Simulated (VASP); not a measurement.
# Nb (Pm-3m) in VASP: a series of runs, part 2 of 2

VASP 6.6.1. The steps go on from the part before.

### 4 Relaxation of cell and atoms, r2SCAN

Input file POSCAR:

```
Nb
1.0
    2.6738804170      0.0000000000      0.0000000000
    0.0000000000      2.6738804170      0.0000000000
    0.0000000000      0.0000000000      2.6738804170
Nb
1
Direct
    0.0000000000      0.0000000000      0.0000000000
```

Input file INCAR.step1:

```
PREC = Accurate ; ENCUT = 600
ISMEAR = 0 ; SIGMA = 0.1
LREAL = F ; LASPH = T
NELM = 100 ; GGA = PE
ALGO = Normal ; EDIFF = 1E-4
LWAVE = T ; LCHARG = F
```

Input file INCAR.step2:

```
PREC = Accurate ; ENCUT = 600
EDIFF = 1E-7 ; ISMEAR = 0
SIGMA = 0.1 ; LREAL = F
LASPH = T ; NELM = 100
ALGO = Normal ; ISIF = 3
LWAVE = F ; LCHARG = F
METAGGA = R2SCAN ; LMIXTAU = T
IBRION = 2 ; NSW = 90
EDIFFG = -0.04 ; ISTART = 1
```

Input file KPOINTS:

```
regular mesh
0
Gamma
  6 6 6
```

Potentials or basis: VASP PAW PBE potentials, release 64 (Nb_sv).

Command:

```console
$ cat potpaw_PBE.64/Nb_sv/POTCAR > POTCAR
$ cp INCAR.step1 INCAR
$ mpirun -np 1 vasp_std > vasp.out
$ cp INCAR.step2 INCAR
$ mpirun -np 1 vasp_std > vasp.out
```

OUTCAR:

```text
PREC = Accurate
   ENCUT = 600
   EDIFF = 1E-7
   ISMEAR = 0
   LREAL = F
   LASPH = T
   NELM = 100
   ISIF = 3
   METAGGA = R2SCAN
   IBRION = 2
   NSW = 90
   EDIFFG = -0.04
   ISTART = 1

 ion  position               nearest neighbor table
   1  0.000  0.000  0.000-

  LATTYP: Found a simple cubic cell.
 ALAT       =     2.6738804170

  Lattice vectors:

 A1 = (   2.6738804170,   0.0000000000,   0.0000000000)
 A2 = (   0.0000000000,   2.6738804170,   0.0000000000)
 A3 = (   0.0000000000,   0.0000000000,   2.6738804170)

Analysis of symmetry for initial positions (statically):
=====================================================================
 Subroutine PRICEL returns:
 Original cell was already a primitive cell.

 Routine SETGRP: Setting up the symmetry group for a
 simple cubic supercell.

 Subroutine GETGRP returns: Found 48 space group operations
 (whereof 48 operations were pure point group operations)
 out of a pool of 48 trial point group operations.

The static configuration has the point symmetry O_h .

Analysis of symmetry for dynamics (positions and initial velocities):
=====================================================================
 Subroutine PRICEL returns:
 Original cell was already a primitive cell.

 Routine SETGRP: Setting up the symmetry group for a
 simple cubic supercell.

[... 136 lines left out ...]

--------------------------------------- Ionic step        1  -------------------------------------------

 number of electron      13.0000002 magnetization

 Free energy of the ion-electron system (eV)
  ---------------------------------------------------
  ext. energy  EPLUGINS =         0.00000000
  ---------------------------------------------------
  free energy    TOTEN  =       -23.79681100 eV

  energy without entropy =      -23.78663181  energy(sigma->0) =      -23.79172140

 E-fermi :  10.3710     XC(G=0): -13.1075

 val. band max:       10.2708000531   @ k =   0.3333   0.1667   0.1667
 cond. band min:      10.3720704513   @ k =   0.5000   0.3333   0.1667
 fundamental gap:      0.1012703982
 Fermi energy:        10.3710407373

 k-point     1 :       0.0000    0.0000    0.0000
  band No.  band energies     occupation
      1     -45.9317      2.00000
      2     -20.3369      2.00000
      3     -20.3369      2.00000
      4     -20.3369      2.00000
      5       4.4358      2.00000
      6       7.2508      2.00000
      7       7.2508      2.00000
      8      16.2982      0.00000
      9      16.2982      0.00000
     10      16.2982      0.00000
[... 314 lines left out ...]
--------------------------------------- Ionic step        3  -------------------------------------------

 number of electron      12.9999998 magnetization

 Free energy of the ion-electron system (eV)
  ---------------------------------------------------
  ext. energy  EPLUGINS =         0.00000000
  ---------------------------------------------------
  free energy    TOTEN  =       -23.83050599 eV

  energy without entropy =      -23.81841355  energy(sigma->0) =      -23.82445977

 E-fermi :   9.5076     XC(G=0): -12.7609

 val. band max:        9.5027213209   @ k =   0.5000   0.3333   0.1667
 cond. band min:      10.0181384737   @ k =   0.5000   0.0000   0.0000
 fundamental gap:      0.5154171527
 Fermi energy:         9.5076091336

 k-point     1 :       0.0000    0.0000    0.0000
  band No.  band energies     occupation
      1     -46.7744      2.00000
      2     -21.3256      2.00000
      3     -21.3256      2.00000
      4     -21.3256      2.00000
      5       3.7517      2.00000
      6       6.6820      2.00000
      7       6.6820      2.00000
      8      15.0896      0.00000
      9      15.0896      0.00000
     10      15.0896      0.00000
[... 273 lines left out ...]
  FREE ENERGIE OF THE ION-ELECTRON SYSTEM (eV)
  ---------------------------------------------------
  free  energy   TOTEN  =       -23.8305059874 eV

  energy  without entropy=      -23.8184135538  energy(sigma->0) =      -23.82445977

 reached required accuracy - stopping structural energy minimisation
```

OSZICAR.step1:

```text
N       E                     dE             d eps       ncg     rms          rms(c)
DAV:   1     0.132506376210E+03    0.13251E+03   -0.80231E+03   400   0.144E+03
DAV:   2    -0.302398167618E+01   -0.13553E+03   -0.13132E+03   448   0.464E+02
DAV:   3    -0.889054985971E+01   -0.58666E+01   -0.54459E+01   578   0.842E+01
DAV:   4    -0.935886939548E+01   -0.46832E+00   -0.46106E+00   622   0.198E+01
DAV:   5    -0.937639817340E+01   -0.17529E-01   -0.17485E-01   596   0.267E+00    0.699E+00
DAV:   6    -0.916327098246E+01    0.21313E+00   -0.53252E-01   604   0.958E+00    0.286E+00
DAV:   7    -0.915840272854E+01    0.48683E-02   -0.14886E-01   622   0.529E+00    0.102E+00
DAV:   8    -0.916670596325E+01   -0.83032E-02   -0.14962E-02   518   0.191E+00    0.626E-02
DAV:   9    -0.916683797977E+01   -0.13202E-03   -0.17001E-03   592   0.313E-01    0.791E-02
DAV:  10    -0.916684901549E+01   -0.11036E-04   -0.19282E-05   234   0.588E-02
   1 F= -.91668490E+01 E0= -.91624925E+01  d E =-.871295E-02
```

Run time: 42 s. Hardware: 1 thread of AMD EPYC 9R45 (Zen 5), shared host; peak memory 0.12 GiB.

What came out:

```
Free energy                           : -23.8305 eV
Relaxed volume                        : 20.34 Å³/atom
Relaxed cell                          : a = 2.730 Å, b = 2.730 Å, c = 2.730 Å, α = 90.00°, β = 90.00°, γ = 90.00°
Space group after relaxing (to 0.1 Å) : Pm-3m (No. 221)
Energy gained by relaxing             : 33.7 meV/atom
Ionic steps                           : 3
Pressure after relaxing               : -0.2 GPa
Band gap on the k mesh                : zero (an odd number of electrons rules out a gap without spin polarisation)
```

Step by step:
```csv
step,energy change (eV),largest force (eV/Å),pressure (GPa),volume (Å³)
1,0.0000,0.0000,9.59,19.12
2,0.0512,0.0000,-11.57,22.46
3,-0.0337,0.0000,-0.24,20.34
```

Final structure:
```yaml
crystal:
  lattice:
    - [2.72968, 0.00000, 0.00000]
    - [0.00000, 2.72968, 0.00000]
    - [0.00000, 0.00000, 2.72968]
  atoms:
    - { symbol: Nb, position: [0.00000, 0.00000, 0.00000] }
```

Caveat: the k points lie up to 0.38 Å⁻¹ apart in the final cell, too coarse for converged energies and pressures of a metal; the PAW data sets were made with another functional, which shifts forces and pressure a little.

### 5 Single point, r2SCAN

This run uses another cell than the first one, of 19.92 Å³/atom.

Input file POSCAR:

```
Nb
1.0
    2.7107368215      0.0000000000      0.0000000000
    0.0000000000      2.7107368215      0.0000000000
    0.0000000000      0.0000000000      2.7107368215
Nb
1
Direct
    0.0000000000      0.0000000000      0.0000000000
```

Input file INCAR.step1:

```
SYSTEM = Nb
PREC = Accurate
ENCUT = 520
ISMEAR = 0
SIGMA = 0.1
LREAL = .FALSE.
LASPH = .TRUE.
NELM = 100
NBANDS = 12
GGA = PE
ALGO = Normal
EDIFF = 1E-4
LWAVE = .TRUE.
LCHARG = .FALSE.
```

Input file INCAR.step2:

```
SYSTEM = Nb
PREC = Accurate
ENCUT = 520
EDIFF = 1E-7
ISMEAR = 0
SIGMA = 0.1
LREAL = .FALSE.
LASPH = .TRUE.
NELM = 100
ALGO = Normal
ISIF = 2
LWAVE = .FALSE.
LCHARG = .FALSE.
METAGGA = R2SCAN
LMIXTAU = .TRUE.
NBANDS = 12
ISTART = 1
```

Input file KPOINTS:

```
regular mesh
0
G
  20 20 20
  0 0 0
```

Potentials or basis: VASP PAW PBE potentials, release 64 (Nb_sv).

Command:

```console
$ cat potpaw_PBE.64/Nb_sv/POTCAR > POTCAR
$ cp INCAR.step1 INCAR
$ mpirun -np 1 vasp_std > vasp.out
$ cp INCAR.step2 INCAR
$ mpirun -np 1 vasp_std > vasp.out
```

OUTCAR:

```text
SYSTEM = Nb
   PREC = Accurate
   ENCUT = 520
   EDIFF = 1E-7
   ISMEAR = 0
   LREAL = .FALSE.
   LASPH = .TRUE.
   NELM = 100
   ISIF = 2
   METAGGA = R2SCAN
   ISTART = 1

 ion  position               nearest neighbor table
   1  0.000  0.000  0.000-

  LATTYP: Found a simple cubic cell.
 ALAT       =     2.7107368215

  Lattice vectors:

 A1 = (   2.7107368215,   0.0000000000,   0.0000000000)
 A2 = (   0.0000000000,   2.7107368215,   0.0000000000)
 A3 = (   0.0000000000,   0.0000000000,   2.7107368215)

[... 538 lines left out ...]

 [... further k-points ...]

------------------------ aborting loop because EDIFF is reached ----------------------------------------

  FORCE on cell =-STRESS in cart. coord.  units (eV):
  Direction    XX          YY          ZZ          XY          YZ          ZX
  --------------------------------------------------------------------------------------
  -------------------------------------------------------------------------------------
  Total       -0.0073430     -0.0073430     -0.0073430      0.0000000      0.0000000      0.0000000
  in kB       -0.5906370     -0.5906370     -0.5906370      0.0000000      0.0000000      0.0000000
  external PRESSURE =      -0.5906370 kB  Pullay stress =       0.0000000 kB

 VOLUME and BASIS-vectors are now :
 -----------------------------------------------------------------------------
  energy-cutoff  :      520.00
  volume of cell :       19.92
      direct lattice vectors                 reciprocal lattice vectors
     2.710736821  0.000000000  0.000000000     0.368903389  0.000000000  0.000000000
     0.000000000  2.710736821  0.000000000     0.000000000  0.368903389  0.000000000
     0.000000000  0.000000000  2.710736821     0.000000000  0.000000000  0.368903389

 POSITION                                       TOTAL-FORCE (eV/Angst)
 -----------------------------------------------------------------------------------
      0.00000      0.00000      0.00000         0.000000      0.000000      0.000000
 -----------------------------------------------------------------------------------
    total drift:                               -0.000000     -0.000000     -0.000000

  FREE ENERGIE OF THE ION-ELECTRON SYSTEM (eV)
  ---------------------------------------------------
  free  energy   TOTEN  =       -23.8252829124 eV

  energy  without entropy=      -23.8179647150  energy(sigma->0) =      -23.82162381
```

OUTCAR.step1:

```text
SYSTEM = Nb
   PREC = Accurate
   ENCUT = 520
   ISMEAR = 0
   LREAL = .FALSE.
   LASPH = .TRUE.
   NELM = 100
[... 576 lines left out ...]
 -----------------------------------------------------------------------------------
      0.00000      0.00000      0.00000         0.000000      0.000000      0.000000
 -----------------------------------------------------------------------------------
    total drift:                               -0.000000     -0.000000     -0.000000

  FREE ENERGIE OF THE ION-ELECTRON SYSTEM (eV)
  ---------------------------------------------------
  free  energy   TOTEN  =        -9.2271570084 eV

  energy  without entropy=       -9.2188947194  energy(sigma->0) =       -9.22302586
```

It took 86 s on 1 thread of AMD EPYC 9R45 (Zen 5), shared host; peak memory 0.15 GiB.

What came out:

```yaml
Free_energy: -23.8253 eV
Pressure: -0.1 GPa
Band_gap_on_the_k_mesh: zero (an odd number of electrons rules out a gap without spin polarisation)
```

Caveat: the PAW data sets were made with another functional, which shifts forces and pressure a little.

### 6 Relaxation of cell and atoms, r2SCAN

This run uses another cell than the first one, of 20.32 Å³/atom.

Input file POSCAR:

```
Nb
1.0
    2.7289125946      0.0000000000      0.0000000000
    0.0000000000      2.7289125946      0.0000000000
    0.0000000000      0.0000000000      2.7289125946
Nb
1
Direct
    0.0000000000      0.0000000000      0.0000000000
```

Input file INCAR.step1:

```
PREC = Accurate
ENCUT = 600
ISMEAR = 0
SIGMA = 0.1
LREAL = False
LASPH = True
NELM = 100
GGA = PE
ALGO = Normal
EDIFF = 1E-4
LWAVE = True
LCHARG = False
```

Input file INCAR.step2:

```
PREC = Accurate
ENCUT = 600
EDIFF = 1E-6
ISMEAR = 0
SIGMA = 0.1
LREAL = False
LASPH = True
NELM = 100
ALGO = Normal
ISIF = 3
LWAVE = False
LCHARG = False
METAGGA = R2SCAN
LMIXTAU = True
IBRION = 2
NSW = 100
EDIFFG = -0.01
ISTART = 1
```

Input file KPOINTS:

```
Automatic mesh
0
Gamma
  20 20 20
```

Potentials or basis: VASP PAW PBE potentials, release 64 (Nb_sv).

Command:

```console
$ cat potpaw_PBE.64/Nb_sv/POTCAR > POTCAR
$ cp INCAR.step1 INCAR
$ mpirun -np 1 vasp_std > vasp.out
$ cp INCAR.step2 INCAR
$ mpirun -np 1 vasp_std > vasp.out
```

OUTCAR:

```text
PREC = Accurate
   ENCUT = 600
   EDIFF = 1E-6
   ISMEAR = 0
   LREAL = False
   LASPH = True
   NELM = 100
   ISIF = 3
   METAGGA = R2SCAN
   IBRION = 2
   NSW = 100
   EDIFFG = -0.01
   ISTART = 1

 ion  position               nearest neighbor table
   1  0.000  0.000  0.000-

  LATTYP: Found a simple cubic cell.
 ALAT       =     2.7289125946

  Lattice vectors:

 A1 = (   2.7289125946,   0.0000000000,   0.0000000000)
 A2 = (   0.0000000000,   2.7289125946,   0.0000000000)
 A3 = (   0.0000000000,   0.0000000000,   2.7289125946)

Analysis of symmetry for initial positions (statically):
=====================================================================
 Subroutine PRICEL returns:
 Original cell was already a primitive cell.

 Routine SETGRP: Setting up the symmetry group for a
 simple cubic supercell.

[... 212 lines left out ...]
      1     -46.1829      2.00000
      2     -20.6288      2.00000
      3     -20.6288      2.00000
      4     -20.6288      2.00000
      5       4.2723      2.00000
      6       7.1103      2.00000
      7       7.1103      2.00000
      8      15.9460      0.00000
      9      15.9460      0.00000
     10      15.9460      0.00000
[... 333 lines left out ...]
--------------------------------------- Ionic step        3  -------------------------------------------

 number of electron      12.9999999 magnetization

 Free energy of the ion-electron system (eV)
  ---------------------------------------------------
  ext. energy  EPLUGINS =         0.00000000
  ---------------------------------------------------
  free energy    TOTEN  =       -23.82452409 eV

  energy without entropy =      -23.81721097  energy(sigma->0) =      -23.82086753

 E-fermi :   9.8762     XC(G=0): -12.8924

 val. band max:        9.8651076418   @ k =   0.3000   0.2000   0.1500
 cond. band min:       9.8817687748   @ k =   0.3500   0.2000   0.1000
 fundamental gap:      0.0166611330
 Fermi energy:         9.8761754546

 k-point     1 :       0.0000    0.0000    0.0000
  band No.  band energies     occupation
      1     -46.5432      2.00000
      2     -21.0516      2.00000
      3     -21.0516      2.00000
      4     -21.0516      2.00000
      5       3.9752      2.00000
      6       6.8643      2.00000
      7       6.8643      2.00000
      8      15.4294      0.00000
      9      15.4294      0.00000
     10      15.4294      0.00000
[... 327 lines left out ...]
  FREE ENERGIE OF THE ION-ELECTRON SYSTEM (eV)
  ---------------------------------------------------
  free  energy   TOTEN  =       -23.8245240937 eV

  energy  without entropy=      -23.8172109661  energy(sigma->0) =      -23.82086753

 reached required accuracy - stopping structural energy minimisation
```

OUTCAR.step1:

```text
PREC = Accurate
   ENCUT = 600
   ISMEAR = 0
   LREAL = False
   LASPH = True
   NELM = 100
[... 527 lines left out ...]

 POSITION                                       TOTAL-FORCE (eV/Angst)
 -----------------------------------------------------------------------------------
      0.00000      0.00000      0.00000         0.000000      0.000000      0.000000
 -----------------------------------------------------------------------------------
    total drift:                                0.000000     -0.000000     -0.000000

  FREE ENERGIE OF THE ION-ELECTRON SYSTEM (eV)
  ---------------------------------------------------
  free  energy   TOTEN  =        -9.2269793083 eV

  energy  without entropy=       -9.2185635581  energy(sigma->0) =       -9.22277143
```

Run time: 5.8 min. Hardware: 1 thread of AMD EPYC 9R45 (Zen 5), shared host; peak memory 0.18 GiB.

Results:

```yaml
Free_energy: -23.8245 eV
Relaxed_volume: 19.92 Å³/atom
Relaxed_cell: a = 2.711 Å, b = 2.711 Å, c = 2.711 Å, α = 90.00°, β = 90.00°, γ = 90.00°
Space_group_after_relaxing_to_0.1_Å: Pm-3m (No. 221)
Energy_gained_by_relaxing: 3.2 meV/atom
Ionic_steps: 3
Pressure_after_relaxing: 0.0 GPa
Band_gap_on_the_k_mesh: zero (an odd number of electrons rules out a gap without spin polarisation)
```

The path:
```
step  energy change (eV)  largest force (eV/Å)  pressure (GPa)  volume (Å³)
   1              0.0000                0.0000           -2.52        20.32
   2              0.0025                0.0000            3.62        19.40
   3             -0.0032                0.0000           -0.01        19.92
```

Final structure:
```
CELL_PARAMETERS angstrom
2.71085 0.00000 0.00000
0.00000 2.71085 0.00000
0.00000 0.00000 2.71085
ATOMIC_POSITIONS crystal
Nb 0.00000 0.00000 0.00000
```

Levels at points of the mesh, in eV from the Fermi level:
```
           k point  band 4  band 5  band 6  band 7  band 8  band 9  band 10
(0.00, 0.00, 0.00)  -30.93   -5.90   -3.01   -3.01    5.55    5.55     5.55
(0.50, 0.00, 0.00)  -30.78   -2.59   -2.06    0.45    2.17    2.17     5.89
(0.50, 0.50, 0.00)  -30.65   -4.22   -1.10    2.88    2.88    6.14     6.14
(0.50, 0.50, 0.50)  -32.07   -2.48   -2.48   -2.48    7.69    7.85     7.85
```

Caveat: the PAW data sets were made with another functional, which shifts forces and pressure a little.

### 7 Summary

| task | cell | k mesh | cutoff (eV) | gap on the mesh (eV) | pressure (GPa) | relaxed volume (Å³/atom) |
| --- | --- | --- | --- | --- | --- | --- |
| single point | a = 2.674 Å, 1 atom | 6 × 6 × 6 | 520 | none | 9.5 | - |
| single point | a = 2.729 Å, 1 atom | 6 × 6 × 6 | 520 | none | -0.2 | - |
| relaxation of cell and atoms | relaxed from a = 2.674 Å, 1 atom | 6 × 6 × 6 | 600 | none | -0.2 | 20.34 |
| single point | a = 2.711 Å, 1 atom | 20 × 20 × 20 | 520 | none | -0.1 | - |
| relaxation of cell and atoms | relaxed from a = 2.729 Å, 1 atom | 20 × 20 × 20 | 600 | none | 0.0 | 19.92 |

Alike in all rows: level r2SCAN; potentials or basis VASP PAW PBE potentials, release 64 (Nb_sv); no spin polarisation; smearing gaussian 0.1 eV.

Caveats: some runs use coarse meshes; the PAW data sets were made with another functional, which shifts forces and pressure a little.

Absolute energies hang on the potentials; compare differences alone.

The gap in the log of VASP goes by the Fermi energy; the results here count the filled bands.